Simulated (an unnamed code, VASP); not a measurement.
## Al in VASP and in the unnamed code

```xyz
12
Lattice="3.5150 2.0294 6.4821 -3.5150 2.0294 6.4821 0.0000 -4.0588 6.4821" Properties=species:S:1:pos:R:3 pbc="T T T"
Al   -2.1711    1.2535    4.4246
Al    0.0000   -2.5069    4.4246
Al    2.1711    1.2535    4.4246
Al    2.1711   -1.2535   15.0216
Al   -2.1711   -1.2535   15.0216
Al    0.0000    2.5069   15.0216
Al   -1.3688    0.7903    6.9798
Al    0.0000   -1.5806    6.9798
Al    1.3688    0.7903    6.9798
Al    1.3688   -0.7903   12.4664
Al   -1.3688   -0.7903   12.4664
Al    0.0000    1.5806   12.4664
```

Alike in both runs: task relaxation of cell and atoms; functional PBEsol; k mesh 9 × 9 × 9; occupations gaussian, width 0.1 eV; no spin polarisation.

|  | VASP | unnamed code |
| --- | --- | --- |
| version | VASP 6.6.1 | unnamed code |
| potentials or method | VASP PAW PBE potentials, release 64 (Al) | scalar-relativistic, plane waves, PAW |
| plane-wave cutoff (eV) | 600 | 420 |
| valence electrons in the cell | 36 | 36 |

```csv
,VASP,unnamed code,unnamed code less VASP
"gap on the k mesh at the Fermi level, each at its own relaxed structure (eV)",none,none,-
relaxed volume (Å³/atom),23.20,23.18,-0.025
relaxed length of the cell vector where the two differ most in proportion (Å),7.634,7.632,-0.0024
```

VASP's potentials were made for PBE, not for PBEsol. A gap of «none» marks a metal or a gap that the smearing closes.
